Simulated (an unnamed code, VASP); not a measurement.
# Two plane-wave programs on TiBH

```
CELL_PARAMETERS angstrom
3.04764 0.00000 0.00000
-1.52382 2.63934 0.00000
0.00000 0.00000 5.82894
ATOMIC_POSITIONS crystal
Ti 0.00000 0.00000 0.73431
Ti 0.00000 0.00000 0.26569
B 0.33333 0.66667 0.00000
B 0.66667 0.33333 0.00000
H 0.33333 0.66667 0.50000
H 0.66667 0.33333 0.50000
```

Alike in both runs: task relaxation of cell and atoms; functional PBE; k mesh 15 × 15 × 6; occupations gaussian, width 0.1 eV; no spin polarisation.

```csv
,VASP,unnamed code
version,VASP 6.6.1,unnamed code
potentials or method,"VASP PAW PBE potentials, release 64 (Ti_sv, B, H)","scalar-relativistic, plane waves, PAW"
plane-wave cutoff (eV),600,420
valence electrons in the cell,32,32
```

|  | VASP | unnamed code | unnamed code less VASP |
| --- | --- | --- | --- |
| gap on the k mesh at the Fermi level, each at its own relaxed structure (eV) | none | none | - |
| relaxed volume (Å³/atom) | 7.83 | 7.82 | -0.002 |
| relaxed length of the cell vector where the two differ most in proportion (Å) | 3.054 | 3.053 | -0.0003 |

A gap of «none» marks a metal or a gap that the smearing closes.

Time and hardware:

|  | VASP | unnamed code |
| --- | --- | --- |
| wall time | not given | 34 s |
| run on | 1 core | 1 thread |
| processor | virtual AMD Turin | Arm Neoverse V1 |
| launch command | `mpirun -np 1 vasp_std > vasp.out` | `dft run input.yaml --threads 1 --pin off --max-ram 2048MiB --backend cpu --events-out ev --progress --plain --runs-dir out` |

Each time is that of a single run on a host shared with other jobs, which can slow it. The unnamed code's time covers its whole relaxation, of 5 steps. The unnamed code was a development build.
